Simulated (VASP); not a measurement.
Here is a VASP 6.6.1 calculation.

The input INCAR:

```
  PREC = Accurate
  ENCUT = 400
  EDIFF = 1E-6
  ISMEAR = -1
  SIGMA = 0.052
  LREAL = F
  LASPH = T
  NELM = 120
  ALGO = Normal
  ISIF = 2
  LWAVE = F
  LCHARG = F
  GGA = PE
  NBANDS = 46
  GGA_COMPAT = F
```

File KPOINTS:

```
Automatic mesh
0
Gamma
  4 4 4
```

File POSCAR:

```
ZnSnP2
1.0
   -2.8727010000      2.8727010000      5.7587750000
    2.8727010000     -2.8727010000      5.7587750000
    2.8727010000      2.8727010000     -5.7587750000
Zn Sn P
2 2 4
Direct
    0.7497664702      0.2489505134      0.4735210869
    0.0409175850      0.0254718424      0.0343060416
    0.2409509182      0.7479589570      0.4830977885
    0.5138969867      0.5290129003      0.0381653016
    0.3913364235      0.3871499453      0.5259731173
    0.6532912368      0.1073802631     -0.0074017449
    0.0776958322      0.6014734547      0.9371203268
    0.8964311288      0.9096564871      0.5303379990
```

Potentials or basis: VASP PAW PBE potentials, release 64 (Zn, Sn_d, P).

Run with:

```sh
$ cat potpaw_PBE.64/Zn/POTCAR potpaw_PBE.64/Sn_d/POTCAR potpaw_PBE.64/P/POTCAR > POTCAR
$ mpirun -np 1 vasp_std > vasp.out
```

Task: Estimate the band gap on the k mesh.

Result: 0.42 eV.

Task: What does it give for the pressure?

Result: -1.2 GPa.

Stress tensor (GPa, compression positive):
```
-0.67  0.39 -0.09
 0.39 -1.63  0.89
-0.09  0.89 -1.23
```

Caveat: the atoms stand as in a frame of molecular dynamics; spin-orbit coupling is left out, which moves the levels of the heavy elements; forces of over 1 eV/Å act on the atoms, so gaps and moduli don't describe the material at rest. A k mesh can miss the band edges.

Time and hardware: the PBE single point behind this (8 atoms in its input) took 1.9 min (wall time) on one MPI rank of Intel Xeon 6975P-C (Granite Rapids). The host was shared with other jobs, which can slow a run.
